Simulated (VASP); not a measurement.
A run of VASP 6.6.1 is set up as follows.

The input POSCAR:

```
CSO
1.0
    8.6643530000      0.0000000000      0.0000000000
    0.0000000000      8.8242480000      0.0000000000
    0.0000000000      0.0000000000      8.7583850000
O C S
8 8 8
Direct
    0.8151791599     -0.0133835767      0.0209627688
    0.5285218642      0.4970508535     -0.0234061417
    0.4397096933      0.8765732785      0.5145354994
    0.2544102254      0.3695499039      0.7676072701
    0.2531752804      0.4933111581      0.1519800740
    0.6091972476      0.1358642685      0.7118892353
    1.0636801155      0.5452589274      0.8711880101
    0.4801512588      0.2422869348      0.2635759903
    0.8296637960      0.0092132497      0.1551313399
    0.6043844243      0.5563760221      0.0718511461
    0.3884306191      0.8380770803      0.6347517265
    0.2479238784      0.2969318179      0.6512844548
    0.1777397574      0.5479107115      0.2462554455
    0.6033226024      0.2612573899      0.6758780300
    0.9862709887      0.4458510232      0.9027463397
    0.4302571698      0.1829391014      0.1529163196
    0.8382391622      0.0209536269      0.3305518084
    0.7313183108      0.6223306507      0.1802615437
    0.2956712405      0.8204665145      0.7901342542
    0.2119604314      0.2144432024      0.4992358751
    0.0604776837      0.5962207771      0.3805838633
    0.5960052643      0.4311415545      0.6455413869
    0.9064727626      0.2911862858      0.9393512617
    0.3775123197      0.1025016523     -0.0041103468
```

The input INCAR.step1:

```
SYSTEM = CSO
PREC = Accurate
ENCUT = 580
ISMEAR = -1
SIGMA = 0.02
LREAL = .FALSE.
LASPH = .TRUE.
NELM = 120
NBANDS = 82
GGA = PE
ALGO = Normal
EDIFF = 1E-5
LWAVE = .TRUE.
LCHARG = .FALSE.
GGA_COMPAT = .FALSE.
```

The input INCAR.step2:

```
SYSTEM = CSO
PREC = Accurate
ENCUT = 580
EDIFF = 1E-6
ISMEAR = -1
SIGMA = 0.02
LREAL = .FALSE.
LASPH = .TRUE.
NELM = 120
ALGO = Normal
ISIF = 2
LWAVE = .FALSE.
LCHARG = .TRUE.
METAGGA = R2SCAN
LMIXTAU = .TRUE.
IVDW = 12
VDW_S6 = 1.0
VDW_S8 = 0.78981345
VDW_A1 = 0.49484001
VDW_A2 = 5.73083694
LELF = .TRUE.
LVHAR = .TRUE.
NBANDS = 82
ISTART = 1
GGA_COMPAT = .FALSE.
```

The input KPOINTS:

```
regular mesh
0
G
  1 1 1
  0 0 0
```

Potentials or basis: VASP PAW PBE potentials, release 64 (O, C, S).

Command:

```bash
$ cat potpaw_PBE.64/O/POTCAR potpaw_PBE.64/C/POTCAR potpaw_PBE.64/S/POTCAR > POTCAR
$ cp INCAR.step1 INCAR
$ mpirun -np 1 vasp_gam > vasp.out
$ cp INCAR.step2 INCAR
$ mpirun -np 1 vasp_gam > vasp.out
```

Q: Predict the dispersion energy per atom.

A: -0.041 eV.

Q: What does it give for the largest force?

A: 3.762 eV/Å.

Q: What does it give for the pressure?

A: -1.1 GPa.

Stress tensor (GPa, compression positive):
```
-0.34 -0.13 -0.24
-0.13  0.84 -1.42
-0.24 -1.42 -3.68
```

Caveat: the k points lie up to 0.73 Å⁻¹ apart; the atoms stand as in a frame of molecular dynamics; the PAW data sets were made with another functional, which shifts forces and pressure a little.

Run time: the r2SCAN+D3(BJ) single point behind this (24 atoms in its input) needed 11 min of wall time on one MPI rank of Intel Xeon 8481C. The host was shared, so the time is rough.
